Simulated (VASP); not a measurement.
# RaS (Fm-3m) in VASP: a series of runs

RaS is run at these levels: PBE; tasks: single point.

Program: VASP 6.6.1. These are calculated values, not measurements. Logs are shortened: lines on timing, memory, paths and dates and some standing lists are left out, and cuts for length are marked.

## 1. The cell of the first run

Symmetry: Fm-3m, No. 225, cubic system. Conventional cell: a = 6.873 Å, b = 6.873 Å, c = 6.873 Å, α = 90.00°, β = 90.00°, γ = 90.00°. Within 4.5 Å of Ra (site symmetry m-3m) lie 6 S at 3.44 Å. S (site symmetry m-3m) has 6 Ra at 3.44 Å within 4.5 Å.

## 2. Single point, PBE

Contents of INCAR:

```
SYSTEM = RaS
  PREC = Accurate
  ENCUT = 520
  EDIFF = 1E-6
  ISMEAR = 0
  SIGMA = 0.05
  LREAL = .FALSE.
  LASPH = .TRUE.
  NELM = 100
  ALGO = Normal
  ISIF = 2
  LWAVE = .FALSE.
  LCHARG = .FALSE.
  GGA = PE
  NBANDS = 15
```

Contents of KPOINTS:

```
Automatic mesh
0
G
  10 10 10
  0 0 0
```

Contents of POSCAR:

```
RaS
1.0
    0.0000000000      3.4364216695      3.4364216695
    3.4364216695      0.0000000000      3.4364216695
    3.4364216695      3.4364216695      0.0000000000
Ra S
1 1
Direct
    0.5000000000      0.5000000000      0.5000000000
    0.0000000000      0.0000000000      0.0000000000
```

Potentials or basis: VASP PAW PBE potentials, release 64 (Ra_sv, S).

Command:

```
cat potpaw_PBE.64/Ra_sv/POTCAR potpaw_PBE.64/S/POTCAR > POTCAR
mpirun -np 1 vasp_std > vasp.out
```

OUTCAR:

```text
SYSTEM = RaS
   PREC = Accurate
   ENCUT = 520
   EDIFF = 1E-6
   ISMEAR = 0
   LREAL = .FALSE.
   LASPH = .TRUE.
   NELM = 100
   ISIF = 2
   GGA = PE

 ion  position               nearest neighbor table
   1  0.500  0.500  0.500-
   2  0.000  0.000  0.000-

  LATTYP: Found a face centered cubic cell.
 ALAT       =     6.8728433390

  Lattice vectors:

 A1 = (   0.0000000000,   3.4364216695,   3.4364216695)
 A2 = (   3.4364216695,   0.0000000000,   3.4364216695)
 A3 = (   3.4364216695,   3.4364216695,   0.0000000000)

Analysis of symmetry for initial positions (statically):
=====================================================================
 Subroutine PRICEL returns:
 Original cell was already a primitive cell.

 Routine SETGRP: Setting up the symmetry group for a
 face centered cubic supercell.

 Subroutine GETGRP returns: Found 48 space group operations
 (whereof 48 operations were pure point group operations)
 out of a pool of 48 trial point group operations.

The static configuration has the point symmetry O_h .

Analysis of symmetry for dynamics (positions and initial velocities):
=====================================================================
 Subroutine PRICEL returns:
 Original cell was already a primitive cell.

 Routine SETGRP: Setting up the symmetry group for a
 face centered cubic supercell.

 Subroutine GETGRP returns: Found 48 space group operations
 (whereof 48 operations were pure point group operations)
 out of a pool of 48 trial point group operations.

The dynamic configuration has the point symmetry O_h .

 Subroutine INISYM returns: Found 48 space group operations
 (whereof 48 operations are pure point group operations),
 and found     1 'primitive' translations

----------------------------------------------------------------------------------------

                                     Primitive cell

  volume of cell :      81.1614

  direct lattice vectors                    reciprocal lattice vectors
     0.000000000  3.436421670  3.436421670    -0.145500188  0.145500188  0.145500188
     3.436421670  0.000000000  3.436421670     0.145500188 -0.145500188  0.145500188
     3.436421670  3.436421670  0.000000000     0.145500188  0.145500188 -0.145500188

  length of vectors
     4.859834131  4.859834131  4.859834131     0.252013719  0.252013719  0.252013719

  position of ions in fractional coordinates (direct lattice)
     0.500000000  0.500000000  0.500000000
     0.000000000  0.000000000  0.000000000

  ion indices of the primitive-cell ions
   primitive index   ion index
                 1           1
                 2           2

----------------------------------------------------------------------------------------

 KPOINTS: Automatic mesh

Automatic generation of k-mesh.
 Grid dimensions read from file:
 generate k-points for:   10   10   10

 Generating k-lattice:

  Cartesian coordinates                     Fractional coordinates (reciprocal lattice)
    -0.014550019  0.014550019  0.014550019     0.100000000  0.000000000  0.000000000
     0.014550019 -0.014550019  0.014550019     0.000000000  0.100000000  0.000000000
     0.014550019  0.014550019 -0.014550019     0.000000000  0.000000000  0.100000000

  Length of vectors
     0.025201372  0.025201372  0.025201372

  Shift w.r.t. Gamma in fractional coordinates (k-lattice)
     0.000000000  0.000000000  0.000000000

 Subroutine IBZKPT returns following result:
 ===========================================

 Found     47 irreducible k-points:

 Following reciprocal coordinates:
            Coordinates               Weight
  0.000000  0.000000  0.000000      1.000000
  0.100000  0.000000  0.000000      8.000000
  0.200000  0.000000  0.000000      8.000000
  0.300000  0.000000  0.000000      8.000000
  0.400000  0.000000  0.000000      8.000000
  0.500000  0.000000  0.000000      4.000000
[... 16 lines left out ...]
  0.300000  0.300000  0.000000      6.000000
  0.400000  0.300000  0.000000     24.000000
 [... further k-points ...]
   k-points           NKPTS =     47   k-points in BZ     NKDIM =     47   number of bands    NBANDS=     15
   number of dos      NEDOS =    301   number of ions     NIONS =      2
   total plane-waves  NPLWV =  46656
   dimension x,y,z NGX =    36 NGY =   36 NGZ =   36
   dimension x,y,z NGXF=    72 NGYF=   72 NGZF=   72
   ions per type =               1   1
   NGX,Y,Z   is equivalent  to a cutoff of  12.31, 12.31, 12.31 a.u.
   NGXF,Y,Z  is equivalent  to a cutoff of  24.63, 24.63, 24.63 a.u.
 SYSTEM =  RaS
   PREC   = accura    normal or accurate (medium, high low for compatibility)
   ISTART =      0    job   : 0-new  1-cont  2-samecut
   ICHARG =      2    charge: 1-file 2-atom 10-const
   ISPIN  =      1    spin polarized calculation?
   LNONCOLLINEAR =      F non collinear calculations
   LSORBIT =      F    spin-orbit coupling
   LASPH  =      T    aspherical Exc in radial PAW
   ENCUT  =  520.0 eV  38.22 Ry    6.18 a.u.   9.04  9.04  9.04*2*pi/ulx,y,z
   NELM   =    100;   NELMIN=  2; NELMDL= -5     # of ELM steps
   EDIFF  = 0.1E-05   stopping-criterion for ELM
   LREAL  =      F    real-space projection
   EDIFFG = 0.1E-04   stopping-criterion for IOM
   NSW    =      0    number of steps for IOM
   IBRION =     -1    ionic relax: 0-MD 1-quasi-New 2-CG
   NFREE  =      0    steps in history (QN), initial steepest desc. (CG)
   ISIF   =      2    stress and relaxation
   ISYM   =      2    0-nonsym 1-usesym 2-fastsym
   POTIM  = 0.5000    time-step for ionic-motion
   TEBEG  =    0.0;   TEEND  =   0.0 temperature during run
   PSTRESS=    0.0 pullay stress
   NELECT =      16.0000    total number of electrons
   NUPDOWN=      -1.0000    fix difference up-down
   EMIN   =  10.00;   EMAX   =-10.00  energy-range for DOS
[... 5 lines left out ...]
     AMIX     =   0.40;   BMIX     =  1.00
     AMIX_MAG =   1.60;   BMIX_MAG =  1.00
  volume/ion in A,a.u.               =      40.58       273.85
  Fermi-wavevector in a.u.,A,eV,Ry     =   0.952793  1.800517 12.351556  0.907814
  Thomas-Fermi vector in A             =   2.081388
   LORBIT       =      0    0 simple, 1 ext, 2 COOP (PROOUT), +10 PAW based schemes
   GGA     = PE    functional components
   LHFCALC =     F    Hartree Fock is set to
   AEXX    =    0.0000 exact exchange contribution
   IVDW    =     0    specifies the selected vdW correction
   LEPSILON=     F    determine dielectric tensor
   LRPA    =     F    only Hartree local field effects (RPA)
 non-spin polarized calculation
 Gauss-broadening in eV      SIGMA  =   0.05
  energy-cutoff  :      520.00
  volume of cell :       81.16
 maximum number of plane-waves:      2200
   NGX = 19   NGY = 19   NGZ = 19

 number of electron      16.0000001 magnetization

 Free energy of the ion-electron system (eV)
  ---------------------------------------------------
  ext. energy  EPLUGINS =         0.00000000
  ---------------------------------------------------
  free energy    TOTEN  =        -9.26916893 eV

  energy without entropy =       -9.26916893  energy(sigma->0) =       -9.26916893

 E-fermi :   1.7839     XC(G=0):  -8.0965

 val. band max:        1.5126742265   @ k =   0.0000   0.0000   0.0000
 cond. band min:       3.9286402186   @ k =   0.0000   0.0000   0.0000
 fundamental gap:      2.4159659921
 Fermi energy:         1.7839026163

 k-point     1 :       0.0000    0.0000    0.0000
  band No.  band energies     occupation
      1     -26.8630      2.00000
      2      -8.5226      2.00000
      3      -8.4596      2.00000
      4      -8.4596      2.00000
      5      -8.4596      2.00000
      6       1.5127      2.00000
      7       1.5127      2.00000
      8       1.5127      2.00000
      9       3.9286      0.00000
     10       5.6902      0.00000
     11       5.6902      0.00000
     12       5.6902      0.00000
     13       6.6706      0.00000
     14       6.6706      0.00000
     15       8.5447      0.00000

 k-point     2 :       0.1000    0.0000    0.0000
  band No.  band energies     occupation
      1     -26.8618      2.00000
      2      -8.8301      2.00000
      3      -8.4627      2.00000
      4      -8.4627      2.00000
      5      -8.1483      2.00000
      6       1.2624      2.00000
      7       1.4297      2.00000
      8       1.4297      2.00000
      9       4.3019      0.00000
     10       5.6526      0.00000
     11       5.8120      0.00000
     12       5.8120      0.00000
     13       6.8865      0.00000
     14       6.8865      0.00000
     15       8.8813      0.00000

 k-point     3 :       0.2000    0.0000    0.0000
  band No.  band energies     occupation
      1     -26.8585      2.00000
      2      -9.1308      2.00000
      3      -8.4708      2.00000
      4      -8.4708      2.00000
      5      -7.8376      2.00000
      6       0.7800      2.00000
      7       1.2322      2.00000
      8       1.2322      2.00000
      9       5.1167      0.00000
     10       5.6949      0.00000
     11       6.1667      0.00000
     12       6.1667      0.00000
     13       7.4765      0.00000
     14       7.4765      0.00000
     15       9.6889      0.00000
[... 343 lines left out ...]
 k-point    23 :       0.3000    0.3000    0.0000
  band No.  band energies     occupation
      1     -26.8516      2.00000
      2      -9.1363      2.00000
      3      -8.5578      2.00000
      4      -8.5578      2.00000
      5      -7.9086      2.00000
      6       0.5907      2.00000
      7       1.4221      2.00000
      8       1.4221      2.00000
      9       4.4531      0.00000
     10       5.5780      0.00000
     11       7.2970      0.00000
     12       7.8026      0.00000
     13       7.8026      0.00000
     14       9.4252      0.00000
     15      10.9734      0.00000

 k-point    24 :       0.4000    0.3000    0.0000
  band No.  band energies     occupation
      1     -26.8490      2.00000
      2      -9.1398      2.00000
      3      -8.5934      2.00000
      4      -8.5724      2.00000
      5      -7.9507      2.00000
      6       0.7263      2.00000
      7       1.3078      2.00000
      8       1.3618      2.00000
      9       4.4400      0.00000
     10       6.1003      0.00000
     11       7.6480      0.00000
     12       8.2528      0.00000
     13       8.3738      0.00000
     14       9.2146      0.00000
     15       9.7237      0.00000

 [... further k-points ...]

------------------------ aborting loop because EDIFF is reached ----------------------------------------

  FORCE on cell =-STRESS in cart. coord.  units (eV):
  Direction    XX          YY          ZZ          XY          YZ          ZX
  --------------------------------------------------------------------------------------
  -------------------------------------------------------------------------------------
  Total       -1.6738268     -1.6738268     -1.6738268      0.0000000      0.0000000      0.0000000
  in kB      -33.0424126    -33.0424126    -33.0424126      0.0000000      0.0000000      0.0000000
  external PRESSURE =     -33.0424126 kB  Pullay stress =       0.0000000 kB

 VOLUME and BASIS-vectors are now :
 -----------------------------------------------------------------------------
  energy-cutoff  :      520.00
  volume of cell :       81.16
      direct lattice vectors                 reciprocal lattice vectors
     0.000000000  3.436421670  3.436421670    -0.145500188  0.145500188  0.145500188
     3.436421670  0.000000000  3.436421670     0.145500188 -0.145500188  0.145500188
     3.436421670  3.436421670  0.000000000     0.145500188  0.145500188 -0.145500188

 POSITION                                       TOTAL-FORCE (eV/Angst)
 -----------------------------------------------------------------------------------
      3.43642      3.43642      3.43642         0.000000     -0.000000     -0.000000
      0.00000      0.00000      0.00000        -0.000000      0.000000      0.000000
 -----------------------------------------------------------------------------------
    total drift:                                0.000000      0.000000      0.000000

  FREE ENERGIE OF THE ION-ELECTRON SYSTEM (eV)
  ---------------------------------------------------
  free  energy   TOTEN  =        -9.2691689254 eV

  energy  without entropy=       -9.2691689254  energy(sigma->0) =       -9.26916893
```

Run time: 34 s. Hardware: 1 thread of AMD EPYC 9R45 (Zen 5), shared host; peak memory 0.22 GiB.

Results:

- Free energy: -9.2692 eV
- Pressure: -3.3 GPa
- Band gap on the k mesh: 2.42 eV

Levels at points of the mesh, in eV from the valence-band top:
| k point | band 6 | band 7 | band 8 | band 9 | band 10 | band 11 |
| --- | --- | --- | --- | --- | --- | --- |
| (0.00, 0.00, 0.00) | 0.00 | 0.00 | 0.00 | 2.42 | 4.18 | 4.18 |
| (0.50, 0.00, 0.00) | -1.58 | -0.71 | -0.71 | 5.22 | 5.24 | 6.37 |
| (0.50, 0.50, 0.00) | -0.30 | -0.07 | -0.07 | 2.55 | 4.99 | 6.28 |

Caveat: the cell stands under tension; spin-orbit coupling is left out, which moves the levels of the heavy elements. A k mesh can miss the band edges.

## 3. Single point, PBE

Contents of INCAR:

```
SYSTEM = RaS
PREC = Accurate
ENCUT = 520
EDIFF = 1E-7
ISMEAR = 0
SIGMA = 0.05
LREAL = Auto
LASPH = .True.
NELM = 100
ALGO = Fast
ISIF = 2
LWAVE = .False.
LCHARG = .False.
GGA = PE
NBANDS = 78
```

Contents of KPOINTS:

```
regular mesh
0
Gamma
  4 4 4
  0 0 0
```

Contents of POSCAR:

```
RaS
1.0
    0.0000000000      6.6250298988      6.6250298988
    6.6250298988      0.0000000000      6.6250298988
    6.6250298988      6.6250298988      0.0000000000
Ra S
8 8
Direct
    0.2500000000      0.2500000000      0.2500000000
    0.2500000000      0.2500000000      0.7500000000
    0.2500000000      0.7500000000      0.2500000000
    0.2500000000      0.7500000000      0.7500000000
    0.7500000000      0.2500000000      0.2500000000
    0.7500000000      0.2500000000      0.7500000000
    0.7500000000      0.7500000000      0.2500000000
    0.7500000000      0.7500000000      0.7500000000
    0.0000000000      0.0000000000      0.0000000000
    0.0000000000      0.0000000000      0.5000000000
    0.0000000000      0.5000000000      0.0000000000
    0.0000000000      0.5000000000      0.5000000000
    0.5000000000      0.0000000000      0.0000000000
    0.5000000000      0.0000000000      0.5000000000
    0.5000000000      0.5000000000      0.0000000000
    0.5000000000      0.5000000000      0.5000000000
```

Potentials or basis: VASP PAW PBE potentials, release 64 (Ra_sv, S).

Command:

```
cat potpaw_PBE.64/Ra_sv/POTCAR potpaw_PBE.64/S/POTCAR > POTCAR
mpirun -np 1 vasp_std > vasp.out
```

OUTCAR:

```text
SYSTEM = RaS
   PREC = Accurate
   ENCUT = 520
   EDIFF = 1E-7
   ISMEAR = 0
   LREAL = Auto
   LASPH = .True.
   NELM = 100
   ISIF = 2
   GGA = PE

 ion  position               nearest neighbor table
   1  0.250  0.250  0.250-
   2  0.250  0.250  0.750-
   3  0.250  0.750  0.250-
   4  0.250  0.750  0.750-
   5  0.750  0.250  0.250-
   6  0.750  0.250  0.750-
[... 8 lines left out ...]
  15  0.500  0.500  0.000-
  16  0.500  0.500  0.500-
[... 6 lines left out ...]
 A1 = (   0.0000000000,   6.6250298988,   6.6250298988)
 A2 = (   6.6250298988,   0.0000000000,   6.6250298988)
 A3 = (   6.6250298988,   6.6250298988,   0.0000000000)
[... 826 lines left out ...]
  Total       -0.0376358     -0.0376358     -0.0376358      0.0000000      0.0000000     -0.0000000
  in kB       -0.1036855     -0.1036855     -0.1036855      0.0000000      0.0000000     -0.0000000
  external PRESSURE =      -0.1036855 kB  Pullay stress =       0.0000000 kB

 VOLUME and BASIS-vectors are now :
 -----------------------------------------------------------------------------
  energy-cutoff  :      520.00
  volume of cell :      581.56
      direct lattice vectors                 reciprocal lattice vectors
     0.000000000  6.625029899  6.625029899    -0.075471358  0.075471358  0.075471358
     6.625029899  0.000000000  6.625029899     0.075471358 -0.075471358  0.075471358
     6.625029899  6.625029899  0.000000000     0.075471358  0.075471358 -0.075471358

 POSITION                                       TOTAL-FORCE (eV/Angst)
 -----------------------------------------------------------------------------------
      3.31251      3.31251      3.31251        -0.000000      0.000000     -0.000000
      6.62503      6.62503      3.31251         0.000000      0.000000     -0.000000
      6.62503      3.31251      6.62503         0.000000      0.000000      0.000000
      9.93754      6.62503      6.62503         0.000000     -0.000000      0.000000
      3.31251      6.62503      6.62503        -0.000000      0.000000     -0.000000
      6.62503      9.93754      6.62503        -0.000000     -0.000000      0.000000
[... 8 lines left out ...]
      3.31251      3.31251      6.62503         0.000000      0.000000     -0.000000
      6.62503      6.62503      6.62503         0.000000     -0.000000      0.000000
 -----------------------------------------------------------------------------------
    total drift:                               -0.000000      0.000000     -0.000000

  FREE ENERGIE OF THE ION-ELECTRON SYSTEM (eV)
  ---------------------------------------------------
  free  energy   TOTEN  =       -74.9228889829 eV

  energy  without entropy=      -74.9228889829  energy(sigma->0) =      -74.92288898
```

OSZICAR:

```text
N       E                     dE             d eps       ncg     rms          rms(c)
DAV:   1     0.124827764215E+04    0.12483E+04   -0.49057E+04  1248   0.139E+03
[... 14 lines left out ...]
RMM:  16    -0.749229060397E+02    0.70769E-05   -0.51412E-04  1841   0.535E-02    0.286E-01
RMM:  17    -0.749228911517E+02    0.14888E-04   -0.16880E-04  1917   0.284E-02    0.158E-01
RMM:  18    -0.749228876026E+02    0.35492E-05   -0.78372E-05  2085   0.196E-02    0.436E-02
RMM:  19    -0.749228885284E+02   -0.92579E-06   -0.23309E-05  2231   0.105E-02    0.152E-02
RMM:  20    -0.749228889820E+02   -0.45365E-06   -0.45781E-06  2119   0.505E-03    0.704E-03
RMM:  21    -0.749228888918E+02    0.90175E-07   -0.20556E-06  1987   0.341E-03    0.402E-04
RMM:  22    -0.749228889829E+02   -0.91050E-07   -0.87345E-07  1399   0.214E-03
   1 F= -.74922889E+02 E0= -.74922889E+02  d E =-.189616E-20
```

Wall time 13 min (1 thread of AMD EPYC 9R45 (Zen 5), shared host); peak memory 0.82 GiB.

What came out:

```yaml
Free_energy: -74.9229 eV
Pressure: 0.0 GPa
Band_gap_on_the_k_mesh: 2.44 eV
```

Caveat: spin-orbit coupling is left out, which moves the levels of the heavy elements. A k mesh can miss the band edges.

(Part 1 of 2 ends here.)
